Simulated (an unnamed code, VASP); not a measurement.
**AgCl in VASP and in the unnamed code**

POSCAR

```
AgCl
1.0
   -0.0415972500      2.7731500000      2.7731500000
    2.7315527500      0.0000000000      2.7315527500
    2.7731500000      2.7731500000     -0.0415972500
Ag Cl
1 1
Direct
    0.5000000000      0.5000000000      0.5000000000
    0.0000000000      0.0000000000      0.0000000000
```

Contents of INCAR.step1:

```
  PREC = Accurate
  ENCUT = 520
  ISMEAR = 0
  SIGMA = 0.05
  LREAL = F
  LASPH = T
  NELM = 80
  NBANDS = 16
  GGA = PE
  ALGO = Normal
  EDIFF = 1E-4
  LWAVE = T
  LCHARG = F
```

Contents of INCAR.step2:

```
  PREC = Accurate
  ENCUT = 520
  EDIFF = 1E-6
  ISMEAR = 0
  SIGMA = 0.05
  LREAL = F
  LASPH = T
  NELM = 80
  ALGO = Normal
  ISIF = 2
  LWAVE = F
  LCHARG = F
  METAGGA = R2SCAN
  LMIXTAU = T
  NBANDS = 16
  ISTART = 1
```

File KPOINTS:

```
regular mesh
0
Gamma
  8 8 8
```

Input for the unnamed code:

```yaml
crystal:
  lattice:
    - [-0.04159725, 2.77315, 2.77315]
    - [2.73155275, 0.0, 2.73155275]
    - [2.77315, 2.77315, -0.04159725]
  atoms:
    - { symbol: Ag, position: [0.5, 0.5, 0.5] }
    - { symbol: Cl, position: [0.0, 0.0, 0.0] }
basis:
  ecutwfc: 500
kpoints:
  mp_grid: { grid: [8, 8, 8] }
hamiltonian:
  xc: r2scan
scf:
  occupations: { method: gaussian, width: 0.05 }
output:
  forces: true
  stress: true
  eigenvalues: true
```

Change from the starting cell: strain -0.0300 x Voigt [0, 0, 0, 0, 1, 0], atoms carried along.

Alike in both runs: task single point; functional r2SCAN; k mesh 8 × 8 × 8; occupations gaussian, width 0.05 eV; no spin polarisation.

```csv
,VASP,unnamed code
version,VASP 6.6.1,unnamed code
potentials or method,"VASP PAW PBE potentials, release 64 (Ag, Cl)","scalar-relativistic, plane waves, PAW"
plane-wave cutoff (eV),520,500
valence electrons in the cell,18,26
```

```csv
,VASP,unnamed code,unnamed code less VASP
gap on the k mesh at the Fermi level (eV),1.39,1.45,+0.053
least direct gap on the mesh (eV),3.68,3.72,+0.043
pressure (GPa),-0.1,0.0,+0.08
"traceless stress, the component that is largest in VASP (GPa)",0.16,0.17,+0.006
```

VASP's potentials were made for PBE, not for r2SCAN. The functional is the same, so the differences come from potentials, cutoffs and numerics. VASP's potentials hold 18 valence electrons a cell and the unnamed code's 26, so a difference there can come from the potentials and not from the codes.

Cost of the runs:

- unnamed code: 11 s of wall time on 1 thread of an Arm Neoverse V1, started by `dft run input.yaml --threads 1 --pin off --max-ram 2560MiB --backend cpu --events-out ev --progress --plain --runs-dir out`.

Each run was timed once on a shared host, so it is rough. A run may also have computed things that aren't shown. The unnamed code was a development build.
